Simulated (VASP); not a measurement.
A run of VASP 6.6.1 is set up as follows.

INCAR

```
SYSTEM = SiGeO4
PREC = Accurate
ENCUT = 1340
EDIFF = 1E-6
ISMEAR = 0
SIGMA = 0.02
LREAL = .False.
LASPH = .True.
NELM = 120
ALGO = Normal
ISIF = 2
LWAVE = .False.
LCHARG = .False.
GGA = PE
NBANDS = 30
GGA_COMPAT = .False.
```

KPOINTS

```
Automatic mesh
0
Gamma
  6 6 6
  0 0 0
```

The input POSCAR:

```
SiGeO4
1.0
    0.0000000000      3.8257010711      3.8257010711
    3.8257010711      0.0000000000      3.8257010711
    3.8257010711      3.8257010711      0.0000000000
Si Ge O
1 1 4
Direct
    0.7500000000      0.7500000000      0.7500000000
    0.5000000000      0.5000000000      0.5000000000
    0.1123461779      0.6292179407      0.6292179407
    0.6292179407      0.1123461779      0.6292179407
    0.6292179407      0.6292179407      0.1123461779
    0.6292179407      0.6292179407      0.6292179407
```

Potentials or basis: VASP PAW PBE potentials, release 64 (Si, Ge_d, O_h).

The run is started by

```console
$ cat potpaw_PBE.64/Si/POTCAR potpaw_PBE.64/Ge_d/POTCAR potpaw_PBE.64/O_h/POTCAR > POTCAR
$ mpirun -np 1 vasp_std > vasp.out
```

(1) Predict the band gap on the k mesh.

(2) Predict the pressure.

## Answers

(1) 4.40 eV.

(2) 3.6 GPa.

Caveat: the cell stands under pressure.

The PBE single point behind this (6 atoms in its input) took 4.9 min of wall time on one MPI rank of Intel Xeon Platinum 8559C (Emerald Rapids). The host was shared with other jobs, which can slow a run.
